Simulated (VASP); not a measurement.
Wanted: the native input for a VASP 6.6.1 run.

| Property | Result |
| --- | --- |
| Task | relaxation of the atoms |
| Functional | PBE |
| Potentials or basis | VASP PAW PBE potentials, release 64 (Ru_pv) |
| Cutoff | 520 eV |
| k mesh | 6 × 6 × 1 |
| Occupations | gaussian, width 0.1 eV |
| Spin | no spin polarisation |
| Dipole correction | yes |
| Atoms held fixed (from 0) | [0, 1, 2, 3, 4, 5, 6, 7] |
| Further INCAR settings | LREAL = Auto; ALGO = Normal; EDIFF = 1e-07; IBRION = 2; EDIFFG = -0.03; NSW = 90 |

The structure of Ru lies in POSCAR:

```
Ru
1.0
    5.4400501815      0.0000000000      0.0000000000
   -2.7200250907      4.7112216550      0.0000000000
    0.0000000000      0.0000000000     23.4451542447
Ru
16
Selective dynamics
Direct
    0.3333333333      0.1666666667      0.3625482653  F F F
    0.3333333333      0.6666666667      0.3625482653  F F F
    0.8333333333      0.1666666667      0.3625482653  F F F
    0.8333333333      0.6666666667      0.3625482653  F F F
    0.1666666667      0.3333333333      0.4541827551  F F F
    0.1666666667      0.8333333333      0.4541827551  F F F
    0.6666666667      0.3333333333      0.4541827551  F F F
    0.6666666667      0.8333333333      0.4541827551  F F F
    0.3333333333      0.1666666667      0.5458172449  T T T
    0.3333333333      0.6666666667      0.5458172449  T T T
    0.8333333333      0.1666666667      0.5458172449  T T T
    0.8333333333      0.6666666667      0.5458172449  T T T
    0.1666666667      0.3333333333      0.6374517347  T T T
    0.1666666667      0.8333333333      0.6374517347  T T T
    0.6666666667      0.3333333333      0.6374517347  T T T
    0.6666666667      0.8333333333      0.6374517347  T T T
```

One way to write it, as run:

INCAR

```
PREC = Accurate ; ENCUT = 520
EDIFF = 1E-7 ; ISMEAR = 0
SIGMA = 0.1 ; LREAL = Auto
LASPH = T ; NELM = 100
ALGO = Normal ; ISIF = 2
LWAVE = F ; LCHARG = F
LDIPOL = T ; IDIPOL = 3
DIPOL = 0.5 0.5 0.500 ; GGA = PE
IBRION = 2 ; NSW = 90
EDIFFG = -0.03 ; KPAR = 4
```

KPOINTS

```
regular mesh
0
Gamma
  6 6 1
```

Potentials or basis: VASP PAW PBE potentials, release 64 (Ru_pv).

The run is started by

```console
$ cat potpaw_PBE.64/Ru_pv/POTCAR > POTCAR
$ mpirun -np 4 vasp_std > vasp.out
```

It gave:

The energy gained by relaxing is 6.3 meV/atom, the ionic steps are 6 and the band gap on the k mesh is zero (bands 112 and 113 overlap by 1.20 eV).

Run time: 18 min on 4 MPI ranks on Intel(R) Xeon(R) 6975P-C (Granite Rapids), on a shared host, peak memory 0.88 GiB a rank.
